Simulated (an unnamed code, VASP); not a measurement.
Rb in VASP and in the unnamed code

```xyz
1
Lattice="-2.8331 2.8331 2.8331 2.8331 -2.8331 2.8331 2.8331 2.8331 -2.8331" Properties=species:S:1:pos:R:3 pbc="T T T"
Rb    0.0000    0.0000    0.0000
```

Alike in both runs: functional PBE; k mesh 16 × 16 × 16; occupations gaussian, width 0.1 eV; no spin polarisation.

The unnamed code relaxed the structure, and its values are those at the end. VASP's run is a single point on that final structure, the one shown.

|  | VASP | unnamed code |
| --- | --- | --- |
| version | VASP 6.6.1 | unnamed code |
| potentials or method | VASP PAW PBE potentials, release 64 (Rb_sv) | scalar-relativistic, plane waves, PAW |
| plane-wave cutoff (eV) | 520 | 420 |
| valence electrons in the cell | 9 | 9 |

|  | VASP | unnamed code | unnamed code less VASP |
| --- | --- | --- | --- |
| gap on the k mesh at the Fermi level (eV) | none | none | - |
| pressure (GPa) | 0.0 | 0.0 | 0.00 |

A gap of «none» marks a metal or a gap that the smearing closes. With one functional, cell and mesh, what is left measures potentials, basis and numerics.

Cost of the runs:

- unnamed code: 28 s of wall time on 1 thread of an Arm Neoverse V2, started by `dft run input.yaml --threads 1 --pin off --max-ram 3072MiB --backend cpu --events-out ev --progress --plain --runs-dir out`.

Each run was timed once on a host shared with other jobs, which can slow it. The unnamed code's time covers its whole relaxation, of 4 steps. The unnamed code was a development build.
